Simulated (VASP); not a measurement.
# SnO3 (P4/mmm) in VASP: a series of runs, part 2 of 2

VASP 6.6.1.

**4. Single point, PBE**

This run uses another cell than the first one, of 13.90 Å³/atom.

INCAR reads:

```
SYSTEM = SnO3
ALGO = Normal ; EDIFF = 1E-6
ENCUT = 600 ; GGA = PE
GGA_COMPAT = .FALSE. ; ISIF = 2
ISMEAR = 0 ; LASPH = .TRUE.
LCHARG = .FALSE. ; LREAL = .FALSE.
LWAVE = .FALSE. ; NBANDS = 24
NELM = 120 ; PREC = Accurate
SIGMA = 0.1
```

KPOINTS reads:

```
k-points
0
G
  6 6 2
  0 0 0
```

POSCAR reads:

```
SnO3
1.0
    2.5658767400      0.0000000000      0.0000000000
    0.0000000000      2.5658767400      0.0000000000
    0.0000000000      0.0000000000      8.4458209600
Sn O
1 3
Direct
    0.0000000000      0.0000000000      0.0000000000
    0.5000000000      0.5000000000      0.7342755200
    0.0000000000      0.0000000000      0.5000000000
    0.5000000000      0.5000000000      0.2657244800
```

Potentials or basis: VASP PAW PBE potentials, release 64 (Sn_d, O).

The run is started by

```sh
cat potpaw_PBE.64/Sn_d/POTCAR potpaw_PBE.64/O/POTCAR > POTCAR
mpirun -np 1 vasp_std > vasp.out
```

OUTCAR:

```text
SYSTEM = SnO3
   EDIFF = 1E-6
   ENCUT = 600
   GGA = PE
   ISIF = 2
   ISMEAR = 0
   LASPH = .TRUE.
   LREAL = .FALSE.
   NELM = 120
   PREC = Accurate

 ion  position               nearest neighbor table
   1  0.000  0.000  0.000-
   2  0.500  0.500  0.734-
   3  0.000  0.000  0.500-
   4  0.500  0.500  0.266-

  LATTYP: Found a simple tetragonal cell.
 ALAT       =     2.5658767400
 C/A-ratio  =     3.2915926273

  Lattice vectors:

 A1 = (   2.5658767400,   0.0000000000,   0.0000000000)
 A2 = (   0.0000000000,   2.5658767400,   0.0000000000)
 A3 = (   0.0000000000,   0.0000000000,   8.4458209600)

Analysis of symmetry for initial positions (statically):
=====================================================================
 Subroutine PRICEL returns:
 Original cell was already a primitive cell.

 Routine SETGRP: Setting up the symmetry group for a
 simple tetragonal supercell.

 Subroutine GETGRP returns: Found 16 space group operations
 (whereof 16 operations were pure point group operations)
 out of a pool of 16 trial point group operations.
[... 158 lines left out ...]
  free energy    TOTEN  =       -10.46474296 eV

  energy without entropy =      -10.41480859  energy(sigma->0) =      -10.43977577

 E-fermi :   2.8808     XC(G=0): -10.5024

 val. band max:        2.8649439295   @ k =   0.3333   0.3333   0.0000
 cond. band min:       2.8878802405   @ k =   0.5000   0.1667   0.0000
 fundamental gap:      0.0229363110
 Fermi energy:         2.8807839013

 k-point     1 :       0.0000    0.0000    0.0000
  band No.  band energies     occupation
      1     -20.1231      2.00000
      2     -19.4539      2.00000
      3     -18.6763      2.00000
      4     -18.6763      2.00000
      5     -18.5208      2.00000
      6     -14.5147      2.00000
[... 529 lines left out ...]
     23      15.3428      0.00000
     24      15.3428      0.00000

------------------------ aborting loop because EDIFF is reached ----------------------------------------

  FORCE on cell =-STRESS in cart. coord.  units (eV):
  Direction    XX          YY          ZZ          XY          YZ          ZX
  --------------------------------------------------------------------------------------
  -------------------------------------------------------------------------------------
  Total        4.4362838      4.4362838     -7.5572589      0.0000000      0.0000000      0.0000000
  in kB      127.8251925    127.8251925   -217.7516390      0.0000000      0.0000000      0.0000000
  external PRESSURE =      12.6329153 kB  Pullay stress =       0.0000000 kB

 VOLUME and BASIS-vectors are now :
 -----------------------------------------------------------------------------
  energy-cutoff  :      600.00
  volume of cell :       55.60
      direct lattice vectors                 reciprocal lattice vectors
     2.565876740  0.000000000  0.000000000     0.389730334  0.000000000  0.000000000
     0.000000000  2.565876740  0.000000000     0.000000000  0.389730334  0.000000000
     0.000000000  0.000000000  8.445820960     0.000000000  0.000000000  0.118401752

 POSITION                                       TOTAL-FORCE (eV/Angst)
 -----------------------------------------------------------------------------------
      0.00000      0.00000      0.00000         0.000000     -0.000000      0.000000
      1.28294      1.28294      6.20156         0.000000     -0.000000      1.211735
      0.00000      0.00000      4.22291         0.000000     -0.000000      0.000000
      1.28294      1.28294      2.24426         0.000000      0.000000     -1.211735
 -----------------------------------------------------------------------------------
    total drift:                                0.000000      0.000000      0.000000

  FREE ENERGIE OF THE ION-ELECTRON SYSTEM (eV)
  ---------------------------------------------------
  free  energy   TOTEN  =       -10.4647429615 eV

  energy  without entropy=      -10.4148085865  energy(sigma->0) =      -10.43977577
```

stdout:

```text
POSCAR found type information on POSCAR SnO
 POSCAR found :  2 types and       4 ions
 scaLAPACK will be used
 LDA part: xc-table for (Slater+PW92), standard interpolation
 POSCAR, INCAR and KPOINTS ok, starting setup
 FFT: planning ... GRIDC
 FFT: planning ... GRID_SOFT
 FFT: planning ... GRID
 WAVECAR not read
 entering main loop
```

It took 37 s on 1 thread of Intel Xeon 8481C, shared host; peak memory 0.18 GiB.

Results:

```
Free energy            : -10.4647 eV
Pressure               : 1.3 GPa
Largest force          : 1.212 eV/Å
Band gap on the k mesh : zero (bands 16 and 17 overlap by 1.12 eV)
```

Forces in eV/Å, atoms in the order of the input:
```
Sn   0.000  0.000  0.000
O    0.000  0.000  1.212
O    0.000  0.000  0.000
O    0.000  0.000 -1.212
```

Caveat: the k points lie up to 0.41 Å⁻¹ apart, too coarse for converged energies and pressures of a metal; spin-orbit coupling is left out, which moves the levels of the heavy elements; forces of over 1 eV/Å act on the atoms, so gaps and moduli don't describe the material at rest.

**5. Relaxation of cell and atoms, PBE**

This run uses another cell than the first one, of 15.79 Å³/atom.

INCAR reads:

```
SYSTEM = SnO3
PREC     = Accurate       ! precision mode
ENCUT    = 600            ! plane-wave cutoff, eV
EDIFF    = 1E-7           ! SCF threshold, eV
ISMEAR   = 0              ! smearing method
SIGMA    = 0.1            ! smearing width, eV
LREAL    = .False.        ! projectors in reciprocal space
LASPH    = .True.         ! aspherical terms in the spheres
NELM     = 120            ! most SCF steps
ALGO     = Normal         ! electronic algorithm
ISIF     = 3              ! what is computed and relaxed
LWAVE    = .False.        ! write WAVECAR
LCHARG   = .False.        ! write CHGCAR
GGA      = PE             ! functional
IBRION   = 2              ! ionic algorithm
NSW      = 90             ! ionic steps
EDIFFG   = -0.04          ! ionic threshold
GGA_COMPAT= .False.      
NELMIN   = 4
```

KPOINTS reads:

```
Automatic mesh
0
Gamma
  4 4 4
  0 0 0
```

POSCAR reads:

```
SnO3
1.0
    3.9928793892      0.0000000000      0.0000000000
    0.0000000000      3.9928793892      0.0000000000
    0.0000000000      0.0000000000      3.9610678080
Sn O
1 3
Direct
    0.0000000000      0.0000000000      0.0000000000
    0.5000000000      0.5000000000      0.8262881476
    0.0000000000      0.0000000000      0.5000000000
    0.5000000000      0.5000000000      0.1737118524
```

Potentials or basis: VASP PAW PBE potentials, release 64 (Sn_d, O).

The run is started by

```sh
cat potpaw_PBE.64/Sn_d/POTCAR potpaw_PBE.64/O/POTCAR > POTCAR
mpirun -np 1 vasp_std > vasp.out
```

OUTCAR:

```text
SYSTEM = SnO3
   PREC = Accurate
   ENCUT = 600
   EDIFF = 1E-7
   ISMEAR = 0
   LREAL = .False.
   LASPH = .True.
   NELM = 120
   ISIF = 3
   GGA = PE
   IBRION = 2
   NSW = 90
   EDIFFG = -0.04
   NELMIN = 4

 ion  position               nearest neighbor table
   1  0.000  0.000  0.000-   3 1.98   3 1.98
   2  0.500  0.500  0.826-   4 1.38
   3  0.000  0.000  0.500-   1 1.98   1 1.98
   4  0.500  0.500  0.174-   2 1.38

  LATTYP: Found a simple tetragonal cell.
 ALAT       =     3.9928793892
 C/A-ratio  =     0.9920329221

  Lattice vectors:

 A1 = (   3.9928793892,   0.0000000000,   0.0000000000)
 A2 = (   0.0000000000,   3.9928793892,   0.0000000000)
 A3 = (   0.0000000000,   0.0000000000,   3.9610678080)

Analysis of symmetry for initial positions (statically):
=====================================================================
 Subroutine PRICEL returns:
 Original cell was already a primitive cell.

 Routine SETGRP: Setting up the symmetry group for a
 simple tetragonal supercell.

 Subroutine GETGRP returns: Found 16 space group operations
 (whereof 16 operations were pure point group operations)
 out of a pool of 16 trial point group operations.

The static configuration has the point symmetry D_4h.

Analysis of symmetry for dynamics (positions and initial velocities):
=====================================================================
 Subroutine PRICEL returns:
 Original cell was already a primitive cell.
[... 261 lines left out ...]
  FREE ENERGIE OF THE ION-ELECTRON SYSTEM (eV)
  ---------------------------------------------------
  free  energy   TOTEN  =       -18.7563038328 eV

  energy  without entropy=      -18.6969269512  energy(sigma->0) =      -18.72661539

 E-fermi :   3.0171     XC(G=0):  -9.6771

 val. band max:        3.0141230107   @ k =   0.0000   0.0000   0.0000
 cond. band min:       3.0212915072   @ k =   0.2500   0.0000   0.0000
 fundamental gap:      0.0071684965
 Fermi energy:         3.0170650499

 k-point     1 :       0.0000    0.0000    0.0000
  band No.  band energies     occupation
      1     -19.3332      2.00000
      2     -18.7211      2.00000
      3     -18.5243      2.00000
      4     -18.4703      2.00000
      5     -18.2190      2.00000
      6     -18.2190      2.00000
[... 403 lines left out ...]
     19       6.6297      0.00000
     20       8.0146      0.00000

[... ionic steps 4 to 26 ...]

--------------------------------------- Ionic step       27  -------------------------------------------

 number of electron      32.0000011 magnetization

------------------------ aborting loop because EDIFF is reached ----------------------------------------
[... 71 lines left out ...]
--------------------------------------- Ionic step       29  -------------------------------------------

 number of electron      32.0000010 magnetization

 Free energy of the ion-electron system (eV)
  ---------------------------------------------------
  ext. energy  EPLUGINS =         0.00000000
  ---------------------------------------------------
  free energy    TOTEN  =       -18.90918380 eV

  energy without entropy =      -18.89059919  energy(sigma->0) =      -18.89989150

 E-fermi :   4.6903     XC(G=0): -10.7628

 val. band max:        4.6623410676   @ k =   0.2500   0.2500   0.2500
 cond. band min:       4.6970322077   @ k =   0.0000   0.0000   0.2500
 fundamental gap:      0.0346911400
 Fermi energy:         4.6903042908

 k-point     1 :       0.0000    0.0000    0.0000
  band No.  band energies     occupation
      1     -17.3323      2.00000
      2     -16.9343      2.00000
      3     -16.8152      2.00000
      4     -16.7383      2.00000
      5     -16.5804      2.00000
      6     -16.5804      2.00000
[... 434 lines left out ...]
  FREE ENERGIE OF THE ION-ELECTRON SYSTEM (eV)
  ---------------------------------------------------
  free  energy   TOTEN  =       -18.9091838039 eV

  energy  without entropy=      -18.8905991914  energy(sigma->0) =      -18.89989150

 reached required accuracy - stopping structural energy minimisation
```

It took 3.8 min on 1 thread of Intel Xeon 8481C, shared host; peak memory 0.2 GiB.

Results:

```yaml
Free_energy: -18.9092 eV
Relaxed_volume: 12.46 Å³/atom
Relaxed_cell: a = 3.514 Å, b = 3.514 Å, c = 4.035 Å, α = 90.00°, β = 90.00°, γ = 90.00°
Space_group_after_relaxing_to_0.1_Å: P4/mmm (No. 123)
Energy_gained_by_relaxing: 42.6 meV/atom
Ionic_steps: 29
Pressure_after_relaxing: 0.1 GPa
Largest_force_after_relaxing: 0.031 eV/Å
Band_gap_on_the_k_mesh: zero (bands 16 and 17 overlap by 1.03 eV)
```

Forces in eV/Å, atoms in the order of the input:
```
Sn   0.000  0.000  0.000
O    0.000  0.000  0.031
O    0.000  0.000  0.000
O    0.000  0.000 -0.031
```

Step by step:
```tsv
step	energy change (eV)	largest force (eV/Å)	pressure (GPa)	volume (Å³)
1	0.0000	0.0819	1.73	63.15
2	0.0095	1.3169	-3.73	64.69
3	-0.0174	0.5952	-0.85	63.83
4	-0.0314	0.2378	-0.29	63.82
5	-0.0322	0.0687	-0.42	63.82
6	-0.0339	0.0350	-0.62	63.49
7	-0.0390	0.0490	-1.18	62.51
8	-0.0513	0.1494	-2.25	60.55
9	-0.0822	0.2073	-3.69	56.69
10	-0.0646	0.1447	-2.32	49.24
11	-0.0910	0.2278	-3.96	55.16
12	-0.0961	0.1060	-4.42	53.90
13	-0.1038	0.0917	-4.18	51.55
14	-0.1032	0.0433	-4.65	52.84
15	-0.1051	0.0643	-4.47	52.20
16	-0.1052	0.0647	-4.46	52.17
17	-0.1056	0.0658	-4.41	52.07
18	-0.1062	0.0683	-4.32	51.89
19	-0.1067	0.0755	-4.09	51.53
20	-0.1076	0.0679	-4.05	51.52
21	-0.1101	0.0447	-3.94	51.48
22	-0.1149	0.0018	-3.70	51.39
23	-0.1238	0.0955	-3.20	51.22
24	-0.1381	0.2875	-2.13	50.88
25	-0.1518	0.6975	0.25	50.19
26	-0.1572	0.5743	0.20	50.14
27	-0.1679	0.2190	0.11	49.96
28	-0.1637	0.4324	0.19	49.61
29	-0.1703	0.0311	0.11	49.83
```

Final structure:
```
Sn O
1.0
     3.51434    0.00000    0.00000
     0.00000    3.51434    0.00000
     0.00000    0.00000    4.03477
Sn O
1 3
Cartesian
  0.0000 0.0000 0.0000
  1.7572 1.7572 3.2833
  0.0000 0.0000 2.0174
  1.7572 1.7572 0.7514
```

Levels at points of the mesh, in eV from the Fermi level:
```tsv
k point	band 14	band 15	band 16	band 17	band 18	band 19
(0.00, 0.00, 0.00)	-1.13	-1.13	-0.22	-0.22	5.48	7.45
(0.50, 0.00, 0.00)	-1.64	-0.38	-0.22	0.61	2.83	5.50
(0.50, 0.50, 0.00)	-1.29	-1.29	-0.70	-0.70	5.51	5.72
(0.00, 0.00, 0.50)	-1.82	0.21	0.21	1.56	3.34	6.66
(0.50, 0.00, 0.50)	-1.40	-1.13	-0.59	1.46	3.59	3.71
(0.50, 0.50, 0.50)	-2.89	0.33	0.33	2.98	3.53	5.21
```

Caveat: the k points lie up to 0.45 Å⁻¹ apart in the final cell, too coarse for converged energies and pressures of a metal; the volume moved by over 15 % at a fixed basis, so the end points are rough; spin-orbit coupling is left out, which moves the levels of the heavy elements.

**6. The runs side by side**

| task | cell | k mesh | gap on the mesh (eV) | pressure (GPa) | relaxed volume (Å³/atom) | largest force (eV/Å) |
| --- | --- | --- | --- | --- | --- | --- |
| relaxation of cell and atoms | relaxed from a = 3.529, b = 3.529, c = 4.025 Å, 4 atoms, atomic positions A | 6 × 6 × 4 | none | -0.3 | 12.51 | - |
| single point | a = 3.993, b = 3.993, c = 3.961 Å, 4 atoms, atomic positions B | 6 × 6 × 2 | none | 0.5 | - | 0.37 |
| single point | a = 2.566, b = 2.566, c = 8.446 Å, 4 atoms, atomic positions C | 6 × 6 × 2 | none | 1.3 | - | 1.21 |
| relaxation of cell and atoms | relaxed from a = 3.993, b = 3.993, c = 3.961 Å, 4 atoms, atomic positions B | 4 × 4 × 4 | none | 0.1 | 12.46 | 0.03 |

Alike in all rows: level PBE; potentials or basis VASP PAW PBE potentials, release 64 (Sn_d, O); no spin polarisation; cutoff (eV) 600; smearing gaussian 0.1 eV.

Caveats: all runs use coarse meshes; spin-orbit coupling is left out, which moves the levels of the heavy elements; semilocal functionals underestimate gaps, and a narrow one can read as zero (at least some runs); forces of over 1 eV/Å act on the atoms, so gaps and moduli don't describe the material at rest (at least some runs); the volume moved by over 15 % at a fixed basis, so the end points are rough (at least some runs).

Total energies depend on the potentials used, so only differences within one code and one set of settings carry meaning.

The gap in the log of VASP goes by the Fermi energy; the results here count the filled bands.